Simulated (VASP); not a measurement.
Runs of VASP 6.6.1 on KCl. The structure is cubic, space group Pm-3m (No. 221). The conventional cell has a = 3.771 Å, b = 3.771 Å, c = 3.771 Å, α = 90.00°, β = 90.00°, γ = 90.00°. Within 4.3 Å of K (site symmetry m-3m) lie 8 Cl at 3.27 Å and 6 K at 3.77 Å. Cl (site symmetry m-3m) has 8 K at 3.27 Å and 6 Cl at 3.77 Å within 4.3 Å. 

```tsv
level	potentials or basis	k mesh	cutoff (eV)	smearing	gap on the mesh (eV)	pressure (GPa)
r2SCAN	VASP PAW PBE potentials, release 64 (K_sv, Cl)	6 × 6 × 6	550	fermi-dirac 0.2 eV	5.81	0.0
r2SCAN	VASP PAW PBE potentials, release 64 (K_sv, Cl)	6 × 6 × 6	550	fermi-dirac 0.5 eV	5.81	0.0
LDA	VASP PAW LDA potentials, release 64 (K_sv, Cl)	2 × 2 × 2	500	gaussian 0.01 eV	(b)	-0.8
r2SCAN+D4	VASP PAW PBE potentials, release 64 (K_sv, Cl)	6 × 6 × 6	550	gaussian 0.01 eV	5.81	(a)
r2SCAN	VASP PAW PBE potentials, release 64 (K_sv, Cl)	6 × 6 × 6	550	gaussian 0.01 eV	5.81	0.0
PBE	VASP PAW PBE potentials, release 64 (K_sv, Cl)	2 × 2 × 2	500	gaussian 0.01 eV	4.93	2.5
```

Alike in all rows: task single point; no spin polarisation; cell as given.

Task: Estimate the missing entries.

Result: (a) -0.3; (b) 4.46.

Caveats: some runs use coarse meshes; the PAW data sets were made with another functional, which shifts forces and pressure a little (at least some runs); so wide a smearing shifts energies and pressures (at least some runs).

A k mesh can miss the band edges.

Wall time of the runs with 2 atoms in the input: LDA single point, 5.4 s; PBE single point, 6.4 s; r2SCAN+D4 single point, 68 s; r2SCAN single point (3 runs), 59 to 72 s each. They ran on one MPI rank of AMD EPYC 7R13 (Zen 3). Launch command: `mpirun -np 1 vasp_std > vasp.out`. Each time covers all that its run computed. The hosts were shared, so the times are rough.
